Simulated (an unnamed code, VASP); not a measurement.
Given: the input of a run of VASP 6.6.1 on PbSe.

File POSCAR:

```
PbSe
1.0
    3.7843220000      0.0000000000      0.0000000000
    0.0000000000      3.7843220000      0.0000000000
    0.0000000000      0.0000000000      3.7843220000
Pb Se
1 1
Direct
    0.0000000000      0.0000000000      0.0000000000
    0.5000000000      0.5000000000      0.5000000000
```

INCAR.step1

```
PREC = Accurate
ENCUT = 520
EDIFF = 1E-5
ISMEAR = -1
SIGMA = 0.05
LREAL = False
LASPH = True
NELM = 80
ALGO = Normal
ISIF = 2
LWAVE = True
LCHARG = False
NBANDS = 17
GGA = PE
```

INCAR.step2

```
PREC = Accurate
ENCUT = 520
EDIFF = 1E-6
ISMEAR = -1
SIGMA = 0.05
LREAL = False
LASPH = True
NELM = 80
ALGO = Normal
ISIF = 2
LWAVE = False
LCHARG = False
GGA = PE
LHFCALC = True
AEXX = 0.25
HFSCREEN = 0.2
PRECFOCK = Normal
NBANDS = 17
ISTART = 1
```

The input KPOINTS:

```
Automatic mesh
0
Gamma
  4 4 4
```

Potentials or basis: VASP PAW PBE potentials, release 64 (Pb_d, Se).

Command:

```console
$ cat potpaw_PBE.64/Pb_d/POTCAR potpaw_PBE.64/Se/POTCAR > POTCAR
$ cp INCAR.step1 INCAR
$ mpirun -np 1 vasp_std > vasp.out
$ cp INCAR.step2 INCAR
$ mpirun -np 1 vasp_std > vasp.out
```

Translate it to the unnamed code. Potentials there: unnamed-code PAW.

As run (the cutoff follows the program's own potentials):

Contents of input.yaml:

```yaml
crystal:
  lattice:
    - [3.784322, 0.0, 0.0]
    - [0.0, 3.784322, 0.0]
    - [0.0, 0.0, 3.784322]
  atoms:
    - { symbol: Pb, position: [0.0, 0.0, 0.0] }
    - { symbol: Se, position: [0.5, 0.5, 0.5] }
hamiltonian:
  xc: { exchange: pbe, correlation: pbe, exx: { coeff: 0.25, omega: 0.2 } }
  pseudopotentials: { kind: paw }
kpoints:
  mp_grid: { grid: [4, 4, 4] }
scf:
  occupations: { method: fermi_dirac, width: 0.05 }
output:
  forces: true
  stress: true
  eigenvalues: true
```

Potentials or basis: unnamed-code PAW.

Command:

```sh
$ dft run input.yaml --threads 2 --pin off --max-ram 5632MiB --backend cpu --events-out ev --progress --plain --runs-dir out
```

Both were run:

|  | VASP | unnamed code | unnamed code less VASP |
| --- | --- | --- | --- |
| gap on the k mesh at the Fermi level (eV) | none | none | - |
| pressure (GPa) | -1.1 | -1.0 | +0.10 |

VASP's potentials were made for PBE, not for PBE-based screened hybrid. A gap of «none» marks a metal or a gap that the smearing closes. VASP's potentials hold 20 valence electrons a cell and the unnamed code's 30, so a difference there can come from the potentials and not from the codes.

The k mesh is coarse, so the values compare programs but aren't converged. Neither program's run includes spin-orbit coupling.

Time and hardware:

- unnamed code: 14 s of wall time on 1 NVIDIA H100 GPU, with 2 threads of an AMD EPYC 7R13 (Zen 3).

Each time is that of a single run on a host shared with other jobs, which can slow it. A time includes anything else that the run computed. The unnamed code was a development build. These times show the scale of the cost.
